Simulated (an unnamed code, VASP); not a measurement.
# HfOs in VASP and in the unnamed code

INCAR

```
SYSTEM = HfOs
ALGO     = Normal         ! electronic algorithm
EDIFF    = 1E-6           ! SCF threshold, eV
ENCUT    = 520            ! plane-wave cutoff, eV
GGA      = CA             ! functional
ISIF     = 2              ! what is computed and relaxed
ISMEAR   = 0              ! smearing method
LASPH    = .TRUE.         ! aspherical terms in the spheres
LCHARG   = .FALSE.        ! write CHGCAR
LREAL    = .FALSE.        ! projectors in reciprocal space
LWAVE    = .FALSE.        ! write WAVECAR
NBANDS   = 16             ! bands
NELM     = 80             ! most SCF steps
PREC     = Accurate       ! precision mode
SIGMA    = 0.15           ! smearing width, eV
```

The input KPOINTS:

```
k-points
0
G
  16 16 16
  0 0 0
```

POSCAR

```
HfOs
1.0
    3.4277280049      0.8569320012      0.8569320012
    0.8569320012      3.4277280049      0.8569320012
    0.8569320012      0.8569320012      3.4277280049
Hf Os
1 1
Direct
    0.0000000000      0.0000000000      0.0000000000
    0.5000000000      0.5000000000      0.5000000000
```

Input for the unnamed code:

```yaml
crystal:
  lattice:
    - [3.4277280049, 0.8569320012, 0.8569320012]
    - [0.8569320012, 3.4277280049, 0.8569320012]
    - [0.8569320012, 0.8569320012, 3.4277280049]
  atoms:
    - { symbol: Hf, position: [0.0, 0.0, 0.0] }
    - { symbol: Os, position: [0.5, 0.5, 0.5] }
basis:
  ecutwfc: 420
kpoints:
  mp_grid: { grid: [16, 16, 16] }
hamiltonian:
  xc: lda
scf:
  occupations: { method: gaussian, width: 0.15 }
output:
  forces: true
  stress: true
  eigenvalues: true
```

Alike in both runs: task single point; functional LDA; k mesh 16 × 16 × 16; occupations gaussian, width 0.15 eV; no spin polarisation.

|  | VASP | unnamed code |
| --- | --- | --- |
| version | VASP 6.6.1 | unnamed code |
| potentials or method | VASP PAW LDA potentials, release 64 (Hf_pv, Os) | scalar-relativistic, plane waves, PAW |
| plane-wave cutoff (eV) | 520 | 420 |
| valence electrons in the cell | 18 | 42 |

```csv
,VASP,unnamed code,unnamed code less VASP
gap on the k mesh at the Fermi level (eV),none,none,-
pressure (GPa),18.2,18.1,-0.08
```

LDA's correlation is that of Perdew and Zunger in VASP and of Perdew and Wang (1992) in the unnamed code. A gap of «none» marks a metal or a gap that the smearing closes. VASP's potentials hold 18 valence electrons a cell and the unnamed code's 42, so a difference there can come from the potentials and not from the codes.

Neither program's run includes spin-orbit coupling.
